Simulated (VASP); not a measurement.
# Hf (P6_3/mmc) in VASP: further runs

Aim: see how the results for Hf move with the level of theory and the settings. Levels: PBEsol, PBE. Tasks: single point, relaxation of cell and atoms.

Program: VASP 6.6.1. These are calculated values, not measurements. Logs are shortened: lines on timing, memory, paths and dates and some standing lists are left out, and cuts for length are marked.

**1. The cell of the first run**

It takes space group P6_3/mmc (No. 194, hexagonal). Conventional cell: a = 3.159 Å, b = 3.159 Å, c = 4.999 Å, α = 90.00°, β = 90.00°, γ = 120.00°. Within 4.1 Å of Hf (site symmetry -6m2) lie 12 Hf at 3.09 to 3.16 Å.

**2. Single point, PBEsol**

File INCAR:

```
ALGO = Normal ; EDIFF = 1E-6
ENCUT = 520 ; GGA = PS
ISIF = 2 ; ISMEAR = 1
LASPH = True ; LCHARG = True
LELF = True ; LREAL = False
LVHAR = True ; LWAVE = False
NBANDS = 17 ; NELM = 60
PREC = Accurate ; SIGMA = 0.1
```

File KPOINTS:

```
k-points
0
Gamma
  29 29 16
```

File POSCAR:

```
Hf
1.0
    3.1590465010      0.0000000000      0.0000000000
   -1.5795232500      2.7358145220      0.0000000000
    0.0000000000      0.0000000000      4.9993653010
Hf
2
Direct
    0.0000000000      0.0000000000      0.0000000000
    0.3333333333      0.6666666667      0.5000000000
```

Potentials or basis: VASP PAW PBE potentials, release 64 (Hf_pv).

Launch:

```sh
cat potpaw_PBE.64/Hf_pv/POTCAR > POTCAR
mpirun -np 1 vasp_std > vasp.out
```

OUTCAR:

```text
EDIFF = 1E-6
   ENCUT = 520
   GGA = PS
   ISIF = 2
   ISMEAR = 1
   LASPH = True
   LREAL = False
   NELM = 60
   PREC = Accurate

 ion  position               nearest neighbor table
   1  0.000  0.000  0.000-   2 3.09   2 3.09   2 3.09   2 3.09   2 3.09   2 3.09
   2  0.333  0.667  0.500-   1 3.09   1 3.09   1 3.09   1 3.09   1 3.09   1 3.09

  LATTYP: Found a hexagonal cell.
 ALAT       =     3.1590465010
 C/A-ratio  =     1.5825551474

  Lattice vectors:

 A1 = (   3.1590465010,   0.0000000000,   0.0000000000)
 A2 = (  -1.5795232500,   2.7358145220,   0.0000000000)
 A3 = (   0.0000000000,   0.0000000000,   4.9993653010)

Analysis of symmetry for initial positions (statically):
=====================================================================
 Subroutine PRICEL returns:
 Original cell was already a primitive cell.

 Routine SETGRP: Setting up the symmetry group for a
 hexagonal supercell.

 Subroutine GETGRP returns: Found 24 space group operations
 (whereof 12 operations were pure point group operations)
 out of a pool of 24 trial point group operations.

The static configuration has the point symmetry D_3h.
 The point group associated with its full space group is D_6h.

Analysis of symmetry for dynamics (positions and initial velocities):
=====================================================================
 Subroutine PRICEL returns:
 Original cell was already a primitive cell.

 Routine SETGRP: Setting up the symmetry group for a
 hexagonal supercell.

 Subroutine GETGRP returns: Found 24 space group operations
 (whereof 12 operations were pure point group operations)
 out of a pool of 24 trial point group operations.

The dynamic configuration has the point symmetry D_3h.
 The point group associated with its full space group is D_6h.

 Subroutine INISYM returns: Found 24 space group operations
 (whereof 12 operations are pure point group operations),
 and found     1 'primitive' translations

----------------------------------------------------------------------------------------

                                     Primitive cell

  volume of cell :      43.2073

  direct lattice vectors                    reciprocal lattice vectors
     3.159046501  0.000000000  0.000000000     0.316551212  0.182760928  0.000000000
    -1.579523250  2.735814522  0.000000000     0.000000000  0.365521855  0.000000000
     0.000000000  0.000000000  4.999365301     0.000000000  0.000000000  0.200025391

  length of vectors
     3.159046501  3.159046501  4.999365301     0.365521855  0.365521855  0.200025391

  position of ions in fractional coordinates (direct lattice)
     0.000000000  0.000000000  0.000000000
     0.333333333  0.666666667  0.500000000

  ion indices of the primitive-cell ions
   primitive index   ion index
                 1           1
                 2           2

----------------------------------------------------------------------------------------

 KPOINTS: k-points

Automatic generation of k-mesh.
 Grid dimensions read from file:
 generate k-points for:   29   29   16

 Generating k-lattice:

  Cartesian coordinates                     Fractional coordinates (reciprocal lattice)
     0.010915559  0.006302101  0.000000000     0.034482759  0.000000000  0.000000000
     0.000000000  0.012604202  0.000000000     0.000000000  0.034482759  0.000000000
     0.000000000  0.000000000  0.012501587     0.000000000  0.000000000  0.062500000

  Length of vectors
     0.012604202  0.012604202  0.012501587

  Shift w.r.t. Gamma in fractional coordinates (k-lattice)
     0.000000000  0.000000000  0.000000000

 Subroutine IBZKPT returns following result:
 ===========================================

 Found    765 irreducible k-points:

 Following reciprocal coordinates:
            Coordinates               Weight
  0.000000  0.000000  0.000000      1.000000
  0.034483 -0.000000  0.000000      6.000000
  0.068966 -0.000000  0.000000      6.000000
  0.103448 -0.000000  0.000000      6.000000
  0.137931 -0.000000  0.000000      6.000000
  0.172414 -0.000000  0.000000      6.000000
[... 16 lines left out ...]
  0.275862  0.034483  0.000000     12.000000
  0.310345  0.034483  0.000000     12.000000
 [... further k-points ...]
   k-points           NKPTS =    765   k-points in BZ     NKDIM =    765   number of bands    NBANDS=     17
   number of dos      NEDOS =    301   number of ions     NIONS =      2
   total plane-waves  NPLWV =  23040
   dimension x,y,z NGX =    24 NGY =   24 NGZ =   40
   dimension x,y,z NGXF=    48 NGYF=   48 NGZF=   80
   ions per type =               2
   NGX,Y,Z   is equivalent  to a cutoff of  12.63, 12.63, 13.30 a.u.
   NGXF,Y,Z  is equivalent  to a cutoff of  25.26, 25.26, 26.60 a.u.
 SYSTEM =  unknown system
   PREC   = accura    normal or accurate (medium, high low for compatibility)
   ISTART =      0    job   : 0-new  1-cont  2-samecut
   ICHARG =      2    charge: 1-file 2-atom 10-const
   ISPIN  =      1    spin polarized calculation?
   LNONCOLLINEAR =      F non collinear calculations
   LSORBIT =      F    spin-orbit coupling
   LASPH  =      T    aspherical Exc in radial PAW
   ENCUT  =  520.0 eV  38.22 Ry    6.18 a.u.   5.87  5.87  9.30*2*pi/ulx,y,z
   NELM   =     60;   NELMIN=  2; NELMDL= -5     # of ELM steps
   EDIFF  = 0.1E-05   stopping-criterion for ELM
   LREAL  =      F    real-space projection
   EDIFFG = 0.1E-04   stopping-criterion for IOM
   NSW    =      0    number of steps for IOM
   IBRION =     -1    ionic relax: 0-MD 1-quasi-New 2-CG
   NFREE  =      0    steps in history (QN), initial steepest desc. (CG)
   ISIF   =      2    stress and relaxation
   ISYM   =      2    0-nonsym 1-usesym 2-fastsym
   POTIM  = 0.5000    time-step for ionic-motion
   TEBEG  =    0.0;   TEEND  =   0.0 temperature during run
   PSTRESS=    0.0 pullay stress
   NELECT =      20.0000    total number of electrons
   NUPDOWN=      -1.0000    fix difference up-down
   EMIN   =  10.00;   EMAX   =-10.00  energy-range for DOS
   EFERMI =   0.00;   METHOD = LEGACY
   ISMEAR =     1;   SIGMA  =   0.10  broadening in eV -4-tet -1-fermi 0-gaus
   EFERMI_NEDOS =   21; number of points for ismear=-14 and -15
   IALGO  =     38    algorithm
   IMIX   =      4    mixing-type and parameters
     AMIX     =   0.40;   BMIX     =  1.00
     AMIX_MAG =   1.60;   BMIX_MAG =  1.00
  volume/ion in A,a.u.               =      21.60       145.79
  Fermi-wavevector in a.u.,A,eV,Ry     =   1.266385  2.393120 21.820074  1.603730
  Thomas-Fermi vector in A             =   2.399588
   LORBIT       =      0    0 simple, 1 ext, 2 COOP (PROOUT), +10 PAW based schemes
   GGA     = PS    functional components
   LHFCALC =     F    Hartree Fock is set to
   AEXX    =    0.0000 exact exchange contribution
   IVDW    =     0    specifies the selected vdW correction
   LEPSILON=     F    determine dielectric tensor
   LRPA    =     F    only Hartree local field effects (RPA)
 non-spin polarized calculation
 Methfessel and Paxton  Order N= 1 SIGMA  =   0.10
  energy-cutoff  :      520.00
  volume of cell :       43.21
 maximum number of plane-waves:      1194
 NGX is ok and might be reduce to    24

 number of electron      19.9999996 magnetization

 Free energy of the ion-electron system (eV)
  ---------------------------------------------------
  ext. energy  EPLUGINS =         0.00000000
  ---------------------------------------------------
  free energy    TOTEN  =       -21.00669303 eV

  energy without entropy =      -21.00709137  energy(sigma->0) =      -21.00682581

 E-fermi :   5.0178     XC(G=0): -11.5520

 val. band max:        5.0177231327   @ k =   0.3103   0.2759   0.2500
 cond. band min:       5.0183890162   @ k =   0.0000   0.0000   0.3125
 fundamental gap:      0.0006658835
 Fermi energy:         5.0178026725

 k-point     1 :       0.0000    0.0000    0.0000
  band No.  band energies     occupation
      1     -26.0078      2.00000
      2     -25.1670      2.00000
      3     -25.1670      2.00000
      4     -25.0271      2.00000
      5     -25.0234      2.00000
      6     -25.0234      2.00000
[... 9 lines left out ...]
     16       7.6952      0.00000
     17      10.5180      0.00000

 k-point     2 :       0.0345   -0.0000    0.0000
  band No.  band energies     occupation
      1     -26.0043      2.00000
      2     -25.1746      2.00000
      3     -25.1695      2.00000
      4     -25.0315      2.00000
      5     -25.0287      2.00000
      6     -25.0244      2.00000
[... 9 lines left out ...]
     16       7.6569      0.00000
     17      10.5561      0.00000

 k-point     3 :       0.0690   -0.0000    0.0000
  band No.  band energies     occupation
      1     -25.9939      2.00000
      2     -25.1971      2.00000
      3     -25.1771      2.00000
      4     -25.0553      2.00000
      5     -25.0335      2.00000
      6     -25.0273      2.00000
[... 9 lines left out ...]
     16       7.5492      0.00000
     17      10.6389      0.00000

 k-point     4 :       0.1034   -0.0000    0.0000
  band No.  band energies     occupation
      1     -25.9767      2.00000
      2     -25.2333      2.00000
      3     -25.1891      2.00000
      4     -25.0933      2.00000
      5     -25.0415      2.00000
      6     -25.0323      2.00000
[... 9 lines left out ...]
     16       7.3895      0.00000
     17      10.7672      0.00000
[... 343 lines left out ...]
      1     -25.8289      2.00000
      2     -25.5097      2.00000
      3     -25.3758      2.00000
      4     -25.2732      2.00000
      5     -25.1183      2.00000
      6     -25.0777      2.00000
[... 9 lines left out ...]
     16       8.8920      0.00000
     17      11.3696      0.00000

 k-point    23 :       0.2759    0.0345    0.0000
  band No.  band energies     occupation
      1     -25.7863      2.00000
      2     -25.5784      2.00000
      3     -25.4379      2.00000
      4     -25.2963      2.00000
      5     -25.1432      2.00000
      6     -25.0891      2.00000
[... 9 lines left out ...]
     16       9.3511      0.00000
     17      11.4657      0.00000

 k-point    24 :       0.3103    0.0345    0.0000
  band No.  band energies     occupation
      1     -25.7425      2.00000
      2     -25.6429      2.00000
      3     -25.4959      2.00000
      4     -25.3171      2.00000
      5     -25.1704      2.00000
      6     -25.0999      2.00000
[... 9 lines left out ...]
     16       9.8337      0.00000
     17      11.5429      0.00000

 [... further k-points ...]

------------------------ aborting loop because EDIFF is reached ----------------------------------------

  FORCE on cell =-STRESS in cart. coord.  units (eV):
  Direction    XX          YY          ZZ          XY          YZ          ZX
  --------------------------------------------------------------------------------------
  -------------------------------------------------------------------------------------
  Total       -0.0862293     -0.0862293     -0.1177585     -0.0000000      0.0000000     -0.0000000
  in kB       -3.1974813     -3.1974813     -4.3666176     -0.0000000      0.0000000     -0.0000000
  external PRESSURE =      -3.5871934 kB  Pullay stress =       0.0000000 kB

 VOLUME and BASIS-vectors are now :
 -----------------------------------------------------------------------------
  energy-cutoff  :      520.00
  volume of cell :       43.21
      direct lattice vectors                 reciprocal lattice vectors
     3.159046501  0.000000000  0.000000000     0.316551212  0.182760928  0.000000000
    -1.579523250  2.735814522  0.000000000     0.000000000  0.365521855  0.000000000
     0.000000000  0.000000000  4.999365301     0.000000000  0.000000000  0.200025391

 POSITION                                       TOTAL-FORCE (eV/Angst)
 -----------------------------------------------------------------------------------
      0.00000      0.00000      0.00000         0.000000     -0.000000      0.000000
      0.00000      1.82388      2.49968        -0.000000      0.000000      0.000000
 -----------------------------------------------------------------------------------
    total drift:                                0.000000     -0.000000     -0.000000

  FREE ENERGIE OF THE ION-ELECTRON SYSTEM (eV)
  ---------------------------------------------------
  free  energy   TOTEN  =       -21.0066930278 eV

  energy  without entropy=      -21.0070913695  energy(sigma->0) =      -21.00682581
```

Wall time 3.3 min (1 thread of AMD EPYC 9R45 (Zen 5), shared host); peak memory 0.51 GiB.

Results:

- Free energy: -21.0067 eV
- Pressure: -0.4 GPa
- Band gap on the k mesh: zero (bands 10 and 11 overlap by 1.57 eV)

Caveat: the PAW data sets were made with another functional, which shifts forces and pressure a little; spin-orbit coupling is left out, which moves the levels of the heavy elements.

**3. Relaxation of cell and atoms, PBEsol**

This run uses another cell than the first one, of 22.45 Å³/atom.

File INCAR:

```
PREC = Accurate
ENCUT = 600
EDIFF = 1E-6
ISMEAR = 1
SIGMA = 0.1
LREAL = F
LASPH = T
NELM = 60
ALGO = Normal
ISIF = 3
LWAVE = F
LCHARG = F
GGA = PS
IBRION = 2
NSW = 60
EDIFFG = -0.005
```

File KPOINTS:

```
Automatic mesh
0
Gamma
  19 19 11
```

File POSCAR:

```
Hf
1.0
    3.2000000000      0.0000000000      0.0000000000
   -1.6000000000      2.7712812920      0.0000000000
    0.0000000000      0.0000000000      5.0624000000
Hf
2
Direct
    0.0000000000      0.0000000000      0.0000000000
    0.3333333333      0.6666666667      0.5000000000
```

Potentials or basis: VASP PAW PBE potentials, release 64 (Hf_pv).

Launch:

```sh
cat potpaw_PBE.64/Hf_pv/POTCAR > POTCAR
mpirun -np 1 vasp_std > vasp.out
```

Run time: 8.4 min. Hardware: 1 thread of AMD EPYC 7R43 (Zen 3), shared host; peak memory 0.28 GiB.

It converged, with:

* Free energy: -21.0070 eV
* Relaxed volume: 21.54 Å³/atom
* Relaxed cell: a = 3.157 Å, b = 3.157 Å, c = 4.991 Å, α = 90.00°, β = 90.00°, γ = 120.00°
* Space group after relaxing (to 0.1 Å): P6_3/mmc (No. 194)
* Energy gained by relaxing: 12.9 meV/atom
* Ionic steps: 6
* Pressure after relaxing: 0.0 GPa
* Band gap on the k mesh: zero (bands 10 and 11 overlap by 1.56 eV)

Step by step:
```
step  energy change (eV)  largest force (eV/Å)  pressure (GPa)  volume (Å³)
   1              0.0000                0.0000           -4.41        44.89
   2              0.0132                0.0000            6.22        41.00
   3             -0.0258                0.0000           -0.05        43.10
   4             -0.0258                0.0000            0.05        43.06
   5             -0.0258                0.0000           -0.04        43.10
   6             -0.0258                0.0000           -0.02        43.09
```

Final structure:
```
Hf
1.0
     3.15729    0.00000    0.00000
    -1.57865    2.73429    0.00000
     0.00000    0.00000    4.99078
Hf
2
Direct
  0.00000 0.00000 0.00000
  0.33333 0.66667 0.50000
```

Levels at points of the mesh, in eV from the Fermi level:
| k point | band 6 | band 7 | band 8 | band 9 | band 10 | band 11 | band 12 | band 13 | band 14 |
| --- | --- | --- | --- | --- | --- | --- | --- | --- | --- |
| (0.00, 0.00, 0.00) | -30.02 | -7.52 | -3.84 | 0.81 | 1.17 | 1.17 | 1.47 | 2.03 | 2.03 |

Caveat: the PAW data sets were made with another functional, which shifts forces and pressure a little; spin-orbit coupling is left out, which moves the levels of the heavy elements.

[end of part 1 of 2]
